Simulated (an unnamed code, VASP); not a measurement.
## BaO in VASP and in the unnamed code

The input INCAR:

```
PREC = Accurate
ENCUT = 520
EDIFF = 1E-6
ISMEAR = 0
SIGMA = 0.05
LREAL = False
LASPH = True
NELM = 120
ALGO = Normal
ISIF = 2
LWAVE = False
LCHARG = True
LDIPOL = True
IDIPOL = 3
DIPOL = 0.5 0.5 0.298
GGA = PE
LELF = True
LVHAR = True
LVACPOTAV = True
NBANDS = 42
GGA_COMPAT = False
NELMDL = -8
```

KPOINTS

```
regular mesh
0
Gamma
  8 8 1
```

The input POSCAR:

```
BaO
1.0
    3.9414296021      0.0000000000      0.0000000000
    0.0000000000      3.9414296021      0.0000000000
    0.0000000000      0.0000000000     34.1268225829
Ba O
4 4
Direct
    0.0000000000      0.0000000000      0.1762726923
    0.5000000000      0.5000000000      0.2562052374
    1.0000000000      1.0000000000      0.3394491531
    0.5000000000      0.5000000000      0.4199938949
    0.5000000000      0.5000000000      0.1811190065
    0.0000000000      1.0000000000      0.2523440961
    0.5000000000      0.5000000000      0.3425693422
    0.0000000000      1.0000000000      0.4148649015
```

Input for the unnamed code:

```yaml
crystal:
  lattice:
    - [3.9414296021, 0.0, 0.0]
    - [0.0, 3.9414296021, 0.0]
    - [0.0, 0.0, 34.1268225829]
  atoms:
    - { symbol: Ba, position: [0.0, 0.0, 0.1762726923] }
    - { symbol: O, position: [0.5, 0.5, 0.1811190065] }
    - { symbol: Ba, position: [0.5, 0.5, 0.2562052374] }
    - { symbol: O, position: [0.0, 1.0, 0.2523440961] }
    - { symbol: Ba, position: [1.0, 1.0, 0.3394491531] }
    - { symbol: O, position: [0.5, 0.5, 0.3425693422] }
    - { symbol: Ba, position: [0.5, 0.5, 0.4199938949] }
    - { symbol: O, position: [0.0, 1.0, 0.4148649015] }
basis:
  ecutwfc: 420
kpoints:
  mp_grid: { grid: [8, 8, 1] }
hamiltonian:
  xc: pbe
  pseudopotentials: { kind: paw, paw: { folder: soft_1 } }
scf:
  occupations: { method: gaussian, width: 0.05 }
  n_extra_bands: 8
  max_iter: 160
output:
  forces: true
  eigenvalues: true
efield:
  axis: 3
  dipole_correction: true
```

Alike in both runs: task single point; functional PBE; k mesh 8 × 8 × 1; occupations gaussian, width 0.05 eV; no spin polarisation.

```csv
,VASP,unnamed code
version,VASP 6.6.1,unnamed code
potentials or method,"VASP PAW PBE potentials, release 64 (Ba_sv, O), cutoff 520 eV","scalar-relativistic, plane waves, PAW"
valence electrons in the cell,64,64
```

The unnamed code gave:

```
gap on the k mesh at the Fermi level (eV) : 1.96
least direct gap on the mesh (eV)         : 2.07
rms of the force components (eV/Å)        : 0.055
```

**Question.** Estimate VASP's values.

**Answer.** gap on the k mesh at the Fermi level (eV): 1.93; least direct gap on the mesh (eV): 2.01; rms of the force components (eV/Å): 0.078.

Neither program's run includes spin-orbit coupling.

Run times:

|  | VASP | unnamed code |
| --- | --- | --- |
| wall time | not given | 9.6 s |
| run on | 1 core | 4 threads |
| processor | Intel Xeon 8259CL | Intel Xeon Platinum 8559C (Emerald Rapids) |
| launch command | `mpirun -np 1 vasp_std > vasp.out` | `dft run input.yaml --threads 4 --pin off --max-ram 11264MiB --backend cpu --events-out ev --progress --plain --runs-dir out` |

Each time is that of a single run on a host shared with other jobs, which can slow it. A time includes anything else that the run computed. The unnamed code was a development build.
